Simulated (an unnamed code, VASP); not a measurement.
One calculation of PdSO, two programs

Contents of INCAR:

```
ALGO = Normal
DIPOL = 0.5 0.5 0.309
EDIFF = 1E-7
ENCUT = 520
GGA = PE
IDIPOL = 3
ISIF = 2
ISMEAR = -1
LASPH = T
LCHARG = T
LDIPOL = T
LELF = T
LREAL = F
LVACPOTAV = T
LVHAR = T
LWAVE = F
NBANDS = 18
NELM = 100
PREC = Accurate
SIGMA = 0.02
```

The input KPOINTS:

```
k-points
0
Gamma
  12 12 1
```

POSCAR

```
PdSO
1.0
    3.2895205604      0.0000000000      0.0000000000
   -1.6447602802      2.8488083716      0.0000000000
    0.0000000000      0.0000000000     29.1641312776
Pd O S
1 1 1
Direct
    0.0000000000      0.0000000000      0.3120426449
    0.3333333333      0.6666666667      0.3450121745
    0.6666666667      0.3333333333      0.2687399435
```

Input for the unnamed code:

```yaml
crystal:
  lattice:
    - [3.2895205604, 0.0, 0.0]
    - [-1.6447602802, 2.8488083716, 0.0]
    - [0.0, 0.0, 29.1641312776]
  atoms:
    - { symbol: Pd, position: [0.0, 0.0, 0.3120426449] }
    - { symbol: O, position: [0.3333333333, 0.6666666667, 0.3450121745] }
    - { symbol: S, position: [0.6666666667, 0.3333333333, 0.2687399435] }
  periodic: [true, true, false]
kpoints:
  mp_grid: { grid: [12, 12, 1] }
  band_path:
    path:
      - [0, 0, 0]
      - [0.5, 0, 0]
      - [0.3333333333333, 0.3333333333333, 0]
      - [0, 0, 0]
    npoints: 10
hamiltonian:
  xc: pbe
scf:
  occupations: { method: fermi_dirac, width: 0.02 }
  n_extra_bands: 4
output:
  forces: true
  stress: true
  eigenvalues: true
```

Alike in both runs: task single point; functional PBE; k mesh 12 × 12 × 1; occupations fermi-dirac, width 0.02 eV; no spin polarisation.

|  | VASP | unnamed code |
| --- | --- | --- |
| version | VASP 6.6.1 | unnamed code |
| potentials or method | VASP PAW PBE potentials, release 64 (Pd, O, S) | plane waves, PAW |
| plane-wave cutoff (eV) | 520 | 420 |
| valence electrons in the cell | 22 | 30 |

|  | VASP | unnamed code | unnamed code less VASP |
| --- | --- | --- | --- |
| gap on the k mesh at the Fermi level (eV) | 0.83 | 0.84 | +0.014 |
| rms of the force components (eV/Å) | 0.111 | 0.114 | +0.0030 |

Atom by atom the forces differ by 0.009 eV/Å (rms over components). VASP's potentials hold 22 valence electrons a cell and the unnamed code's 30, so a difference there can come from the potentials and not from the codes.

Run times:

|  | unnamed code | VASP |
| --- | --- | --- |
| wall time | 5.8 s | not given |
| run on | 4 threads | 1 core |
| processor | Arm Neoverse V2 | Intel Xeon 6975P-C (Granite Rapids) |
| launch command | `dft run input.yaml --threads 4 --pin off --max-ram 5529MiB --backend cpu --events-out ev --progress --plain --runs-dir out` | `mpirun -np 1 vasp_std > vasp.out` |

Each run was timed once on a shared host, so it is rough. A run may also have computed things that aren't shown. The unnamed code was a development build. These times show the scale of the cost.
